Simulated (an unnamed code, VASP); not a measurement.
Two plane-wave programs on Hf3N4

INCAR

```
SYSTEM = Hf3N4
PREC = Accurate
ENCUT = 520
EDIFF = 1E-7
ISMEAR = 0
SIGMA = 0.02
LREAL = .FALSE.
LASPH = .TRUE.
NELM = 120
ALGO = Normal
ISIF = 2
LWAVE = .FALSE.
LCHARG = .FALSE.
GGA = PS
IBRION = 2
NSW = 50
EDIFFG = -0.01
GGA_COMPAT = .FALSE.
NELMIN = 4
KPAR = 4
```

File KPOINTS:

```
regular mesh
0
G
  6 6 6
  0 0 0
```

POSCAR

```
Hf3N4
1.0
   -3.2576234566      3.2576234566      3.2576234566
    3.2576234566     -3.2576234566      3.2576234566
    3.2576234566      3.2576234566     -3.2576234566
Hf N
6 8
Direct
    0.2500000000      0.6250000000      0.3750000000
    0.3750000000      0.2500000000      0.6250000000
    0.7500000000      0.8750000000      0.1250000000
    0.1250000000      0.7500000000      0.8750000000
    0.6250000000      0.3750000000      0.2500000000
    0.8750000000      0.1250000000      0.7500000000
    0.1434922808      0.1434922808      0.1434922808
    0.8565077192      0.5000000000      0.0000000000
    0.5000000000      0.0000000000      0.3565077192
    0.0000000000      0.8565077192      0.5000000000
    0.3565077192      0.5000000000      0.0000000000
    0.6434922808      0.6434922808      0.6434922808
    0.0000000000      0.3565077192      0.5000000000
    0.5000000000      0.0000000000      0.8565077192
```

Input for the unnamed code:

```yaml
crystal:
  lattice:
    - [-3.2576234566, 3.2576234566, 3.2576234566]
    - [3.2576234566, -3.2576234566, 3.2576234566]
    - [3.2576234566, 3.2576234566, -3.2576234566]
  atoms:
    - { symbol: Hf, position: [0.25, 0.625, 0.375] }
    - { symbol: Hf, position: [0.375, 0.25, 0.625] }
    - { symbol: Hf, position: [0.75, 0.875, 0.125] }
    - { symbol: Hf, position: [0.125, 0.75, 0.875] }
    - { symbol: Hf, position: [0.625, 0.375, 0.25] }
    - { symbol: Hf, position: [0.875, 0.125, 0.75] }
    - { symbol: "N", position: [0.1434922808, 0.1434922808, 0.1434922808] }
    - { symbol: "N", position: [0.8565077192, 0.5, 0.0] }
    - { symbol: "N", position: [0.5, 0.0, 0.3565077192] }
    - { symbol: "N", position: [0.0, 0.8565077192, 0.5] }
    - { symbol: "N", position: [0.3565077192, 0.5, 0.0] }
    - { symbol: "N", position: [0.6434922808, 0.6434922808, 0.6434922808] }
    - { symbol: "N", position: [0.0, 0.3565077192, 0.5] }
    - { symbol: "N", position: [0.5, 0.0, 0.8565077192] }
basis:
  ecutwfc: 420
kpoints:
  mp_grid: { grid: [6, 6, 6] }
hamiltonian:
  xc: pbesol
scf:
  occupations: { method: gaussian, width: 0.02 }
output:
  forces: true
  stress: true
  eigenvalues: true
relax:
  adjacent_minimum: "off"
  f_tol: 0.01
  max_steps: 30
```

Alike in both runs: task relaxation of the atoms; functional PBEsol; k mesh 6 × 6 × 6; occupations gaussian, width 0.02 eV; no spin polarisation.

|  | VASP | unnamed code |
| --- | --- | --- |
| version | VASP 6.6.1 | unnamed code |
| potentials or method | VASP PAW PBE potentials, release 64 (Hf_pv, N) | scalar-relativistic, plane waves, PAW |
| plane-wave cutoff (eV) | 520 | 420 |
| valence electrons in the cell | 100 | 196 |

|  | VASP | unnamed code | unnamed code less VASP |
| --- | --- | --- | --- |
| gap on the k mesh at the Fermi level, each at its own relaxed structure (eV) | 1.13 | 1.13 | -0.001 |

VASP's potentials were made for PBE, not for PBEsol. VASP's potentials hold 100 valence electrons a cell and the unnamed code's 196, so a difference there can come from the potentials and not from the codes. The unnamed code's warnings: stress scf threshold loose.

Spin-orbit coupling is off throughout.

Cost of the runs:

- unnamed code: 16 s of wall time on 4 threads of a virtual AMD Turin (Zen 5), started by `dft run input.yaml --threads 4 --pin off --max-ram 10240MiB --backend cpu --events-out ev --progress --plain --runs-dir out`.

Each run was timed once on a host shared with other jobs, which can slow it. The unnamed code's time covers its whole relaxation, of 4 steps. The unnamed code was a development build.
